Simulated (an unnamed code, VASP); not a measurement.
# CdF2: VASP beside the unnamed code

```
CELL_PARAMETERS angstrom
3.35201 0.00328 -0.00491
-1.67321 2.89670 0.02540
-0.01628 0.08227 10.20925
ATOMIC_POSITIONS crystal
Cd 0.33495 0.66845 0.25010
Cd 0.66505 0.33156 0.74990
F 0.33241 0.66908 0.62776
F 0.67070 0.34053 0.12795
F 0.32932 0.65966 0.87205
F 0.66757 0.33073 0.37224
```

Change from the starting cell: 2H molybdenite type (P6_3/mmc, No. 194); cell x1, atoms moved at random (sigma 0.05 Å) and cell strained at random (1.5 %), then relaxed without symmetry.

Alike in both runs: functional PBE; k mesh 6 × 6 × 2; occupations gaussian, width 0.1 eV; no spin polarisation.

The unnamed code relaxed the structure, and its values are those at the end. VASP's run is a single point on that final structure, the one shown.

```csv
,VASP,unnamed code
version,VASP 6.6.1,unnamed code
potentials or method,"VASP PAW PBE potentials, release 64 (Cd, F)","scalar-relativistic, plane waves, PAW"
plane-wave cutoff (eV),520,420
valence electrons in the cell,52,68
```

|  | VASP | unnamed code | unnamed code less VASP |
| --- | --- | --- | --- |
| gap on the k mesh at the Fermi level (eV) | 2.45 | 2.47 | +0.023 |
| least direct gap on the mesh (eV) | 2.65 | 2.68 | +0.029 |
| pressure (GPa) | 0.6 | 0.0 | -0.61 |
| rms of the force components (eV/Å) | 0.036 | 0.002 | -0.0346 |

With one functional, cell and mesh, what is left measures potentials, basis and numerics. VASP's potentials hold 52 valence electrons a cell and the unnamed code's 68, so a difference there can come from the potentials and not from the codes.

Run times:

|  | VASP | unnamed code |
| --- | --- | --- |
| wall time | not given | 107 s |
| run on | 1 core | 1 thread |
| processor | Intel Xeon 6975P-C (Granite Rapids) | Arm Neoverse V2 |
| launch command | `mpirun -np 1 vasp_std > vasp.out` | `dft run input.yaml --threads 1 --pin off --max-ram 2560MiB --backend cpu --events-out ev --progress --plain --runs-dir out` |

Each time is that of a single run on a shared host, so it is rough. The unnamed code's time covers its whole relaxation, of 8 steps. The unnamed code was a development build.
